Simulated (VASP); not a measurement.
A run of VASP 6.6.1 is set up as follows.

Contents of INCAR:

```
  PREC = Accurate
  ENCUT = 520
  EDIFF = 1E-6
  ISMEAR = 0
  SIGMA = 0.1
  LREAL = False
  LASPH = True
  NELM = 60
  ALGO = Fast
  ISIF = 2
  LWAVE = False
  LCHARG = False
  GGA = PE
  NBANDS = 10
```

The input KPOINTS:

```
Automatic mesh
0
Gamma
  12 12 16
```

The input POSCAR:

```
I
1.0
   -1.6990627056      1.5469239505      4.3150134508
    1.6345788086     -1.6599413625      4.3334201001
    1.7048531981      1.6657318550     -4.3578760348
I
1
Direct
    0.0000000000      0.0000000000      0.0000000000
```

Potentials or basis: VASP PAW PBE potentials, release 64 (I).

The run is started by

```sh
$ cat potpaw_PBE.64/I/POTCAR > POTCAR
$ mpirun -np 1 vasp_std > vasp.out
```

Estimate the band gap on the k mesh.

zero (an odd number of electrons rules out a gap without spin polarisation).

Predict the pressure.

-0.7 GPa.

Stress tensor (GPa, compression positive):
```
-0.93 -0.01  0.02
-0.01 -1.21  0.04
 0.02  0.04  0.15
```

Caveat: the cell differs from its parent crystal (the cell strained at random); spin-orbit coupling is left out, which moves the levels of the heavy elements; an odd number of electrons without spin polarisation forces a metal; a magnetic or distorted state may lie lower.

Cost: the PBE single point behind this took 23 min on one MPI rank of virtual AMD Turin. The host was shared with other jobs, which can slow a run.
